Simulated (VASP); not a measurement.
Runs of VASP 6.6.1 on Ce. It takes space group Fm-3m (No. 225, cubic). The conventional cell has a = 5.161 Å, b = 5.161 Å, c = 5.161 Å, α = 90.00°, β = 90.00°, γ = 90.00°. Within 4.8 Å of Ce (site symmetry m-3m) lie 12 Ce at 3.65 Å. 

| level | U | cutoff (eV) | k mesh for the DOS | occupations for the DOS | gap on the mesh (eV) | pressure (GPa) | moment (μB) |
| --- | --- | --- | --- | --- | --- | --- | --- |
| LDA | - | 500 | - | - | none | -8.7 | 0.58 |
| LDA+U | Ce f U = 5.0 eV | 500 | - | - | none | (a) | 0.37 |
| LDA+U | Ce f U = 1.0 eV | 500 | - | - | none | -9.2 | (b) |
| LDA+U | Ce f U = 3.0 eV | 400 | 15 × 15 × 15 | tetrahedron | - | - | 0.05 |

Alike in all rows: task single point; potentials or basis VASP PAW LDA potentials, release 64 (Ce); spin collinear, ferromagnetic start; cell as given; k mesh 10 × 10 × 10; smearing fermi-dirac 0.1 eV.

Problem. Estimate the missing entries.

Solution. (a) -8.5; (b) 0.00.

Caveats: the magnetic or orbital state may not be the lowest; spin-orbit coupling is left out, which moves the levels of the heavy elements; the cell stands under tension (at least some runs); the moments typed at the start vanished in this run (at least some runs); semilocal functionals describe open f shells poorly, which spoils levels, moments and volumes (at least some runs).

A k mesh can miss the band edges, and the runs leave out spin-orbit coupling on Ce.

A gap of «none» marks levels without a gap at the run's occupations.

Cost: 4 timed runs behind this took 68 s to 6.1 min of wall time each, on one MPI rank of Intel Xeon (Emerald Rapids) or Intel Xeon 8481C. Among them: LDA single point, 68 s; LDA+U single point (2 runs), 4.3 to 6.1 min each. Launch command: `mpirun -np 1 vasp_std > vasp.out`. The times give a sense of scale, and aren't a controlled comparison. The hosts were shared, so the times are rough.
